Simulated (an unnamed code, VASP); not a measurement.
# One calculation of P, two programs

```
P
1.0
     1.65961   -5.55679    0.00000
     1.65961    5.55679    0.00000
     0.00000    0.00000    4.54687
P
4
Direct
  0.09552 0.90448 0.91422
  0.59552 0.40448 0.58578
  0.90448 0.09552 0.08578
  0.40448 0.59552 0.41422
```

Alike in both runs: task relaxation of cell and atoms; functional PBE; k mesh 12 × 12 × 8; occupations gaussian, width 0.01 eV; no spin polarisation.

```csv
,VASP,unnamed code
version,VASP 6.6.1,unnamed code
potentials or method,"VASP PAW PBE potentials, release 64 (P)","scalar-relativistic, plane waves, PAW"
plane-wave cutoff (eV),600,420
valence electrons in the cell,20,20
```

```tsv
	VASP	unnamed code	unnamed code less VASP
gap on the k mesh at the Fermi level, each at its own relaxed structure (eV)	0.16	0.12	-0.040
relaxed volume (Å³/atom)	21.30	21.28	-0.017
relaxed length of the cell vector where the two differ most in proportion (Å)	4.564	4.558	-0.0058
```

Cost of the runs:

|  | VASP | unnamed code |
| --- | --- | --- |
| wall time | not given | 61 s |
| run on | 1 core | 2 threads |
| processor | Intel Xeon 8259CL | Intel Xeon Platinum 8259CL (Skylake/Cascade Lake) |
| launch command | `mpirun -np 1 vasp_std > vasp.out` | `dft run input.yaml --threads 2 --pin off --max-ram 5120MiB --backend cpu --events-out ev --progress --plain --runs-dir out` |

Each run was timed once on a shared host, so it is rough. The unnamed code's time covers its whole relaxation, of 5 steps. The unnamed code was a development build. These times show the scale of the cost.
